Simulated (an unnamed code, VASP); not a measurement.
**Two plane-wave programs on Ni**

File INCAR:

```
SYSTEM = Ni
  PREC = Accurate
  ENCUT = 520
  EDIFF = 1E-6
  ISMEAR = -1
  SIGMA = 0.05
  LREAL = .False.
  LASPH = .True.
  NELM = 150
  ALGO = Normal
  ISIF = 2
  LWAVE = .False.
  LCHARG = .False.
  ISPIN = 2
  MAGMOM = 0.527 0.527
  LORBIT = 11
  LMAXMIX = 4
  GGA = PS
  NBANDS = 21
```

Contents of KPOINTS:

```
regular mesh
0
Gamma
  13 13 13
  0 0 0
```

Contents of POSCAR:

```
Ni
1.0
    0.0000000000      2.3149002005      2.3149002005
    2.3149002005      0.0000000000      2.3149002005
    2.3149002005      2.3149002005      0.0000000000
Ni
2
Direct
    0.0000000000      0.0000000000      0.0000000000
    0.5000000000      0.5000000000      0.5000000000
```

Input for the unnamed code:

```yaml
crystal:
  lattice:
    - [0.0, 2.3149002005, 2.3149002005]
    - [2.3149002005, 0.0, 2.3149002005]
    - [2.3149002005, 2.3149002005, 0.0]
  atoms:
    - { symbol: Ni, position: [0.0, 0.0, 0.0], spin: 0.527 }
    - { symbol: Ni, position: [0.5, 0.5, 0.5], spin: 0.527 }
hamiltonian:
  xc: pbesol
  pseudopotentials:
    kind: paw
    paw:
      Ni: "pseudopotentials/Ni.paw"
basis:
  ecutwfc: 420
  fft_grid_basis: typed
kpoints:
  mp_grid: { grid: [13, 13, 13], shift: [0, 0, 0] }
magnetization:
  spin_polarized: true
scf:
  occupations: { method: fermi_dirac, width: 0.05 }
  lower_state_search: "off"
output:
  stress: true
```

Alike in both runs: task single point; functional PBEsol; k mesh 13 × 13 × 13; occupations fermi-dirac, width 0.05 eV; collinear spin.

|  | VASP | unnamed code |
| --- | --- | --- |
| version | VASP 6.6.1 | unnamed code |
| potentials or method | VASP PAW PBE potentials, release 64 (Ni) | plane waves (420 eV) with PAW, scalar-relativistic |
| plane-wave cutoff (eV) | 520 | 420 |
| valence electrons in the cell | 20 | 36 |

The unnamed code gave:

```
pressure (GPa)                                                : -5.2
net moment per atom (μB)                                      : 0.55
size of the moment on the site where the two differ most (μB) : 0.57
```

Question: Estimate VASP's values.

Answer: Pressure (GPa): -5.2; net moment per atom (μB): 0.54; size of the moment on the site where the two differ most (μB): 0.55.

VASP's potentials were made for PBE, not for PBEsol, and the unnamed code warns of the same on its side. Site moments also hang on the region over which each program counts them. VASP's potentials hold 20 valence electrons a cell and the unnamed code's 36, so a difference there can come from the potentials and not from the codes.
